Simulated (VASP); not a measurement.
# BN (P6_3mc) in VASP: notebook

Runs on BN. Level: PBE. Tasks: single point.

Everything below comes from runs of VASP 6.6.1. Logs are shortened: lines on timing, memory, paths and dates and some standing lists are left out, and cuts for length are marked.

## Step 1: The cell of the first run

The structure is hexagonal, space group P6_3mc (No. 186). Conventional cell: a = 2.528 Å, b = 2.528 Å, c = 4.314 Å, α = 90.00°, β = 90.00°, γ = 120.00°. B (site symmetry 3m) has 4 N at 1.51 to 1.77 Å within 2.0 Å. N (site symmetry 3m) has 4 B at 1.51 to 1.77 Å within 2.0 Å.

## Step 2: Single point, PBE

Input file INCAR:

```
ALGO = Normal ; EDIFF = 1E-6
ENCUT = 600 ; GGA = PE
GGA_COMPAT = False ; ISIF = 2
ISMEAR = 0 ; LASPH = True
LCHARG = False ; LREAL = False
LWAVE = False ; NBANDS = 16
NELM = 120 ; PREC = Accurate
SIGMA = 0.05
```

Input file KPOINTS:

```
k-points
0
Gamma
  12 12 6
```

Input file POSCAR:

```
BN
1.0
    2.5279428491      0.0000000000      0.0000000000
   -1.2639714246      2.1892627267      0.0000000000
    0.0000000000      0.0000000000      4.3141872663
B N
2 2
Direct
    0.6666666667      0.3333333333      0.9998064452
    0.3333333333      0.6666666667      0.4998064452
    0.6666666667      0.3333333333      0.5896868099
    0.3333333333      0.6666666667      0.0896868099
```

Potentials or basis: VASP PAW PBE potentials, release 64 (B, N).

Command:

```
$ cat potpaw_PBE.64/B/POTCAR potpaw_PBE.64/N/POTCAR > POTCAR
$ mpirun -np 1 vasp_std > vasp.out
```

OUTCAR:

```text
EDIFF = 1E-6
   ENCUT = 600
   GGA = PE
   ISIF = 2
   ISMEAR = 0
   LASPH = True
   LREAL = False
   NELM = 120
   PREC = Accurate

 ion  position               nearest neighbor table
   1  0.667  0.333  1.000-   4 1.51   4 1.51   4 1.51   3 1.77
   2  0.333  0.667  0.500-   3 1.51   3 1.51   3 1.51   4 1.77
   3  0.667  0.333  0.590-   2 1.51   2 1.51   2 1.51   1 1.77
   4  0.333  0.667  0.090-   1 1.51   1 1.51   1 1.51   2 1.77

  LATTYP: Found a hexagonal cell.
 ALAT       =     2.5279428491
 C/A-ratio  =     1.7066000000

  Lattice vectors:

 A1 = (   2.5279428491,   0.0000000000,   0.0000000000)
 A2 = (  -1.2639714246,   2.1892627267,   0.0000000000)
 A3 = (   0.0000000000,   0.0000000000,   4.3141872663)

Analysis of symmetry for initial positions (statically):
=====================================================================
 Subroutine PRICEL returns:
 Original cell was already a primitive cell.

 Routine SETGRP: Setting up the symmetry group for a
 hexagonal supercell.

 Subroutine GETGRP returns: Found 12 space group operations
 (whereof  6 operations were pure point group operations)
 out of a pool of 24 trial point group operations.

The static configuration has the point symmetry C_3v.
 The point group associated with its full space group is C_6v.

Analysis of symmetry for dynamics (positions and initial velocities):
=====================================================================
 Subroutine PRICEL returns:
 Original cell was already a primitive cell.

 Routine SETGRP: Setting up the symmetry group for a
 hexagonal supercell.

 Subroutine GETGRP returns: Found 12 space group operations
 (whereof  6 operations were pure point group operations)
 out of a pool of 24 trial point group operations.

The dynamic configuration has the point symmetry C_3v.
 The point group associated with its full space group is C_6v.

 Subroutine INISYM returns: Found 12 space group operations
 (whereof  6 operations are pure point group operations),
 and found     1 'primitive' translations

----------------------------------------------------------------------------------------

                                     Primitive cell

  volume of cell :      23.8761

  direct lattice vectors                    reciprocal lattice vectors
     2.527942849  0.000000000  0.000000000     0.395578563  0.228387390  0.000000000
    -1.263971425  2.189262727  0.000000000     0.000000000  0.456774780  0.000000000
     0.000000000  0.000000000  4.314187266     0.000000000  0.000000000  0.231793369

  length of vectors
     2.527942849  2.527942849  4.314187266     0.456774780  0.456774780  0.231793369

  position of ions in fractional coordinates (direct lattice)
     0.666666667  0.333333333  0.999806445
     0.333333333  0.666666667  0.499806445
     0.666666667  0.333333333  0.589686810
     0.333333333  0.666666667  0.089686810

  ion indices of the primitive-cell ions
   primitive index   ion index
                 1           1
                 2           2
                 3           3
                 4           4

----------------------------------------------------------------------------------------

 KPOINTS: k-points

Automatic generation of k-mesh.
 Grid dimensions read from file:
 generate k-points for:   12   12    6

 Generating k-lattice:

  Cartesian coordinates                     Fractional coordinates (reciprocal lattice)
     0.032964880  0.019032282  0.000000000     0.083333333 -0.000000000  0.000000000
     0.000000000  0.038064565  0.000000000     0.000000000  0.083333333  0.000000000
     0.000000000  0.000000000  0.038632228     0.000000000  0.000000000  0.166666667

  Length of vectors
     0.038064565  0.038064565  0.038632228

  Shift w.r.t. Gamma in fractional coordinates (k-lattice)
     0.000000000  0.000000000  0.000000000

 Subroutine IBZKPT returns following result:
 ===========================================

 Found     76 irreducible k-points:

 Following reciprocal coordinates:
            Coordinates               Weight
  0.000000  0.000000  0.000000      1.000000
  0.083333  0.000000  0.000000      6.000000
  0.166667  0.000000  0.000000      6.000000
  0.250000  0.000000  0.000000      6.000000
  0.333333 -0.000000  0.000000      6.000000
  0.416667  0.000000  0.000000      6.000000
[... 16 lines left out ...]
  0.250000  0.000000  0.166667     12.000000
  0.333333 -0.000000  0.166667     12.000000
 [... further k-points ...]
   k-points           NKPTS =     76   k-points in BZ     NKDIM =     76   number of bands    NBANDS=     16
   number of dos      NEDOS =    301   number of ions     NIONS =      4
   total plane-waves  NPLWV =  14400
   dimension x,y,z NGX =    20 NGY =   20 NGZ =   36
   dimension x,y,z NGXF=    40 NGYF=   40 NGZF=   72
   ions per type =               2   2
   NGX,Y,Z   is equivalent  to a cutoff of  13.15, 13.15, 13.87 a.u.
   NGXF,Y,Z  is equivalent  to a cutoff of  26.31, 26.31, 27.74 a.u.
 SYSTEM =  unknown system
   PREC   = accura    normal or accurate (medium, high low for compatibility)
   ISTART =      0    job   : 0-new  1-cont  2-samecut
   ICHARG =      2    charge: 1-file 2-atom 10-const
   ISPIN  =      1    spin polarized calculation?
   LNONCOLLINEAR =      F non collinear calculations
   LSORBIT =      F    spin-orbit coupling
   LASPH  =      T    aspherical Exc in radial PAW
   ENCUT  =  600.0 eV  44.10 Ry    6.64 a.u.   5.05  5.05  8.62*2*pi/ulx,y,z
   NELM   =    120;   NELMIN=  2; NELMDL= -5     # of ELM steps
   EDIFF  = 0.1E-05   stopping-criterion for ELM
   LREAL  =      F    real-space projection
   EDIFFG = 0.1E-04   stopping-criterion for IOM
   NSW    =      0    number of steps for IOM
   IBRION =     -1    ionic relax: 0-MD 1-quasi-New 2-CG
   NFREE  =      0    steps in history (QN), initial steepest desc. (CG)
   ISIF   =      2    stress and relaxation
   ISYM   =      2    0-nonsym 1-usesym 2-fastsym
   POTIM  = 0.5000    time-step for ionic-motion
   TEBEG  =    0.0;   TEEND  =   0.0 temperature during run
   PSTRESS=    0.0 pullay stress
   NELECT =      16.0000    total number of electrons
   NUPDOWN=      -1.0000    fix difference up-down
   EMIN   =  10.00;   EMAX   =-10.00  energy-range for DOS
   EFERMI =   0.00;   METHOD = LEGACY
   ISMEAR =     0;   SIGMA  =   0.05  broadening in eV -4-tet -1-fermi 0-gaus
   EFERMI_NEDOS =   21; number of points for ismear=-14 and -15
   IALGO  =     38    algorithm
   IMIX   =      4    mixing-type and parameters
     AMIX     =   0.40;   BMIX     =  1.00
     AMIX_MAG =   1.60;   BMIX_MAG =  1.00
  volume/ion in A,a.u.               =       5.97        40.28
  Fermi-wavevector in a.u.,A,eV,Ry     =   1.432606  2.707233 27.924055  2.052360
  Thomas-Fermi vector in A             =   2.552215
   LORBIT       =      0    0 simple, 1 ext, 2 COOP (PROOUT), +10 PAW based schemes
   GGA     = PE    functional components
   LHFCALC =     F    Hartree Fock is set to
   AEXX    =    0.0000 exact exchange contribution
   IVDW    =     0    specifies the selected vdW correction
   LEPSILON=     F    determine dielectric tensor
   LRPA    =     F    only Hartree local field effects (RPA)
 non-spin polarized calculation
 Gauss-broadening in eV      SIGMA  =   0.05
  energy-cutoff  :      600.00
  volume of cell :       23.88
 maximum number of plane-waves:       825
   NGX = 11   NGY = 11   NGZ = 17

 number of electron      16.0000002 magnetization

 Free energy of the ion-electron system (eV)
  ---------------------------------------------------
  ext. energy  EPLUGINS =         0.00000000
  ---------------------------------------------------
  free energy    TOTEN  =       -34.43785727 eV

  energy without entropy =      -34.43785727  energy(sigma->0) =      -34.43785727

 E-fermi :   8.4550     XC(G=0): -12.7419

 val. band max:        8.1378401503   @ k =   0.0000   0.0000   0.0000
 cond. band min:      13.1835422872   @ k =   0.5000   0.0000   0.3333
 fundamental gap:      5.0457021368
 Fermi energy:         8.4550007224

 k-point     1 :       0.0000    0.0000    0.0000
  band No.  band energies     occupation
      1     -12.9273      2.00000
      2      -9.1263      2.00000
      3      -3.0805      2.00000
      4       5.1219      2.00000
      5       5.1219      2.00000
      6       6.6705      2.00000
[... 8 lines left out ...]
     15      18.9986      0.00000
     16      22.4895      0.00000

 k-point     2 :       0.0833    0.0000    0.0000
  band No.  band energies     occupation
      1     -12.7764      2.00000
      2      -9.0105      2.00000
      3      -2.9158      2.00000
      4       4.4527      2.00000
      5       4.8345      2.00000
      6       6.1039      2.00000
[... 8 lines left out ...]
     15      19.4918      0.00000
     16      22.2660      0.00000

 k-point     3 :       0.1667    0.0000    0.0000
  band No.  band energies     occupation
      1     -12.3285      2.00000
      2      -8.6770      2.00000
      3      -2.4276      2.00000
      4       2.8244      2.00000
      5       4.1560      2.00000
      6       4.7142      2.00000
[... 8 lines left out ...]
     15      20.7960      0.00000
     16      21.6328      0.00000

 k-point     4 :       0.2500    0.0000    0.0000
  band No.  band energies     occupation
      1     -11.6008      2.00000
      2      -8.1798      2.00000
      3      -1.6390      2.00000
      4       0.8660      2.00000
      5       2.9707      2.00000
      6       3.3931      2.00000
[... 8 lines left out ...]
     15      22.2791      0.00000
     16      22.5314      0.00000
[... 324 lines left out ...]
 k-point    22 :       0.1667    0.0000    0.1667
  band No.  band energies     occupation
      1     -12.1740      2.00000
      2      -9.1266      2.00000
      3      -1.6985      2.00000
      4       2.9474      2.00000
      5       4.2588      2.00000
      6       4.4849      2.00000
[... 8 lines left out ...]
     15      20.7164      0.00000
     16      21.6697      0.00000

 k-point    23 :       0.2500    0.0000    0.1667
  band No.  band energies     occupation
      1     -11.4515      2.00000
      2      -8.5796      2.00000
      3      -1.0524      2.00000
      4       1.0767      2.00000
      5       2.7030      2.00000
      6       3.5021      2.00000
[... 8 lines left out ...]
     15      22.2966      0.00000
     16      22.3342      0.00000

 k-point    24 :       0.3333   -0.0000    0.1667
  band No.  band energies     occupation
      1     -10.4966      2.00000
      2      -7.9746      2.00000
      3      -1.2134      2.00000
      4       0.3204      2.00000
      5       0.9595      2.00000
      6       2.8628      2.00000
[... 8 lines left out ...]
     15      23.2988      0.00000
     16      24.0141      0.00000

 [... further k-points ...]
[... 5 lines left out ...]
  --------------------------------------------------------------------------------------
  -------------------------------------------------------------------------------------
  Total        2.0152101      2.0152101      0.2579013     -0.0000000      0.0000000      0.0000000
  in kB      135.2280484    135.2280484     17.3061334     -0.0000000      0.0000000      0.0000000
  external PRESSURE =      95.9207434 kB  Pullay stress =       0.0000000 kB

 VOLUME and BASIS-vectors are now :
 -----------------------------------------------------------------------------
  energy-cutoff  :      600.00
  volume of cell :       23.88
      direct lattice vectors                 reciprocal lattice vectors
     2.527942849  0.000000000  0.000000000     0.395578563  0.228387390  0.000000000
    -1.263971425  2.189262727  0.000000000     0.000000000  0.456774780  0.000000000
     0.000000000  0.000000000  4.314187266     0.000000000  0.000000000  0.231793369

 POSITION                                       TOTAL-FORCE (eV/Angst)
 -----------------------------------------------------------------------------------
      1.26397      0.72975      4.31335         0.000000      0.000000     -1.976285
     -0.00000      1.45951      2.15626        -0.000000     -0.000000     -1.976285
      1.26397      0.72975      2.54402         0.000000     -0.000000      1.976285
     -0.00000      1.45951      0.38693        -0.000000     -0.000000      1.976285
 -----------------------------------------------------------------------------------
    total drift:                               -0.000000     -0.000000      0.000595

  FREE ENERGIE OF THE ION-ELECTRON SYSTEM (eV)
  ---------------------------------------------------
  free  energy   TOTEN  =       -34.4378572681 eV

  energy  without entropy=      -34.4378572681  energy(sigma->0) =      -34.43785727
```

It took 33 s on 1 thread of Intel Xeon (Emerald Rapids), shared host; peak memory 0.15 GiB.

Results:

```
Free energy            : -34.4379 eV
Pressure               : 9.6 GPa
Largest force          : 1.976 eV/Å
Band gap on the k mesh : 5.05 eV (least direct gap 6.23 eV)
```

Forces in eV/Å, atoms in the order of the input:
```
B    0.000  0.000 -1.976
B    0.000  0.000 -1.976
N    0.000  0.000  1.976
N    0.000  0.000  1.976
```

Stress tensor (GPa, compression positive):
```
13.52  0.00  0.00
 0.00 13.52  0.00
 0.00  0.00  1.73
```

Levels at points of the mesh, in eV from the valence-band top:
```csv
k point,band 5,band 6,band 7,band 8,band 9,band 10,band 11,band 12
"(0.00, 0.00, 0.00)",-3.02,-1.47,-1.47,0.00,6.23,8.25,8.25,9.31
"(0.50, 0.00, 0.00)",-6.87,-5.95,-3.93,-3.86,6.21,6.84,10.05,11.20
"(0.00, 0.00, 0.50)",-2.30,-2.30,-2.30,-2.30,8.94,8.94,9.39,9.39
"(0.50, 0.00, 0.50)",-5.02,-5.02,-3.51,-3.51,5.25,5.25,8.54,8.54
```

Caveat: the stress differs along the axes, from 2 to 14 GPa; forces of over 1 eV/Å act on the atoms, so gaps and moduli don't describe the material at rest. A k mesh can miss the band edges.

## Step 3: Single point, PBE

Input file INCAR:

```
PREC = Accurate ; ENCUT = 600
EDIFF = 1E-6 ; ISMEAR = 0
SIGMA = 0.05 ; LREAL = False
LASPH = True ; NELM = 120
ALGO = Normal ; ISIF = 2
LWAVE = False ; LCHARG = True
GGA = PE ; LELF = True
LVHAR = True ; NBANDS = 16
GGA_COMPAT = False
```

Input file KPOINTS:

```
Automatic mesh
0
Gamma
  12 12 6
```

Input file POSCAR:

```
BN
1.0
    2.5824512975      0.0000000000      0.0000000000
   -1.2912256487      2.2364684276      0.0000000000
    0.0000000000      0.0000000000      4.1339880370
B N
2 2
Direct
    0.6666666667      0.3333333333      0.9998064452
    0.3333333333      0.6666666667      0.4998064452
    0.6666666667      0.3333333333      0.6370291364
    0.3333333333      0.6666666667      0.1370291364
```

Potentials or basis: VASP PAW PBE potentials, release 64 (B, N).

Command:

```
$ cat potpaw_PBE.64/B/POTCAR potpaw_PBE.64/N/POTCAR > POTCAR
$ mpirun -np 1 vasp_std > vasp.out
```

It took 27 s on 1 thread of Intel Xeon 8481C, shared host; peak memory 0.16 GiB.

It converged, with:

```yaml
Free_energy: -34.7159 eV
Pressure: 2.1 GPa
Largest_force: 1.473 eV/Å
Band_gap_on_the_k_mesh: 4.55 eV (least direct gap 7.62 eV)
```

Forces in eV/Å, atoms in the order of the input:
```
B    0.000  0.000  1.473
B    0.000  0.000  1.473
N    0.000  0.000 -1.473
N    0.000  0.000 -1.473
```

Stress tensor (GPa, compression positive):
```
-10.25   0.00   0.00
  0.00 -10.25   0.00
  0.00   0.00  26.65
```

Levels at points of the mesh, in eV from the valence-band top:
| k point | band 6 | band 7 | band 8 | band 9 | band 10 | band 11 |
| --- | --- | --- | --- | --- | --- | --- |
| (0.00, 0.00, 0.00) | -0.96 | 0.00 | 0.00 | 7.69 | 7.69 | 8.60 |
| (0.50, 0.00, 0.00) | -5.23 | -5.00 | -1.86 | 6.18 | 7.64 | 9.43 |
| (0.00, 0.00, 0.50) | -1.40 | -1.40 | -1.40 | 8.82 | 8.82 | 9.46 |
| (0.50, 0.00, 0.50) | -3.86 | -3.85 | -3.85 | 6.39 | 6.39 | 10.24 |

Caveat: the stress differs along the axes, from -10 to 27 GPa; forces of over 1 eV/Å act on the atoms, so gaps and moduli don't describe the material at rest.

## Step 4: Single point, PBE

Input file INCAR:

```
SYSTEM = BN
PREC = Accurate ; ENCUT = 600
EDIFF = 1E-6 ; ISMEAR = 0
SIGMA = 0.05 ; LREAL = .FALSE.
LASPH = .TRUE. ; NELM = 120
ALGO = Normal ; ISIF = 2
LWAVE = .FALSE. ; LCHARG = .TRUE.
GGA = PE ; LELF = .TRUE.
LVHAR = .TRUE. ; NBANDS = 16
GGA_COMPAT = .FALSE.
```

Input file KPOINTS:

```
Automatic mesh
0
G
  12 12 6
  0 0 0
```

Input file POSCAR:

```
BN
1.0
    2.5149920951      0.0000000000      0.0000000000
   -1.2574960475      2.1780470446      0.0000000000
    0.0000000000      0.0000000000      4.3587327999
B N
2 2
Direct
    0.6666666667      0.3333333333      0.9998064452
    0.3333333333      0.6666666667      0.4998064452
    0.6666666667      0.3333333333      0.6488647181
    0.3333333333      0.6666666667      0.1488647181
```

Command:

```
$ cat potpaw_PBE.64/B/POTCAR potpaw_PBE.64/N/POTCAR > POTCAR
$ mpirun -np 1 vasp_std > vasp.out
```

It took 30 s on 1 thread of Intel Xeon 8481C, shared host; peak memory 0.15 GiB.

The run converged. Its results:

| Item | Value |
| --- | --- |
| Free energy | -34.4873 eV |
| Pressure | -0.5 GPa |
| Largest force | 2.513 eV/Å |
| Band gap on the k mesh | 3.36 eV (least direct gap 7.36 eV) |

Forces in eV/Å, atoms in the order of the input:
```
B    0.000  0.000  2.513
B    0.000  0.000  2.513
N    0.000  0.000 -2.513
N    0.000  0.000 -2.513
```

Stress tensor (GPa, compression positive):
```
 14.72   0.00   0.00
  0.00  14.72   0.00
  0.00   0.00 -30.84
```

Levels at points of the mesh, in eV from the valence-band top:
| k point | band 6 | band 7 | band 8 | band 9 | band 10 | band 11 |
| --- | --- | --- | --- | --- | --- | --- |
| (0.00, 0.00, 0.00) | -2.04 | 0.00 | 0.00 | 7.52 | 7.93 | 7.93 |
| (0.50, 0.00, 0.00) | -5.60 | -4.93 | -2.09 | 6.39 | 6.61 | 8.87 |
| (0.00, 0.00, 0.50) | -1.14 | -1.14 | -1.14 | 9.58 | 9.58 | 9.58 |
| (0.50, 0.00, 0.50) | -4.85 | -3.75 | -3.75 | 5.72 | 5.72 | 9.69 |

Caveat: the stress differs along the axes, from -31 to 15 GPa; forces of over 1 eV/Å act on the atoms, so gaps and moduli don't describe the material at rest. A k mesh can miss the band edges.

## Step 5: Overview

```tsv
cell	gap on the mesh (eV)	pressure (GPa)	largest force (eV/Å)
a = 2.528, b = 2.528, c = 4.314 Å, angles 90.0, 90.0, 120.0°, 4 atoms, atomic positions A	5.05	9.6	1.98
a = 2.582, b = 2.582, c = 4.134 Å, angles 90.0, 90.0, 120.0°, 4 atoms, atomic positions B	4.55	2.1	1.47
a = 2.515, b = 2.515, c = 4.359 Å, angles 90.0, 90.0, 120.0°, 4 atoms, atomic positions C	3.36	-0.5	2.51
```

Alike in all rows: task single point; level PBE; potentials or basis VASP PAW PBE potentials, release 64 (B, N); no spin polarisation; k mesh 12 × 12 × 6; cutoff (eV) 600; smearing gaussian 0.05 eV.

Caveats: forces of over 1 eV/Å act on the atoms, so gaps and moduli don't describe the material at rest; the stress differs along the axes, from 2 to 14 GPa (at least some runs); the stress differs along the axes, from -10 to 27 GPa (at least some runs); the stress differs along the axes, from -31 to 15 GPa (at least some runs).

Total energies depend on the potentials used, so only differences within one code and one set of settings carry meaning.
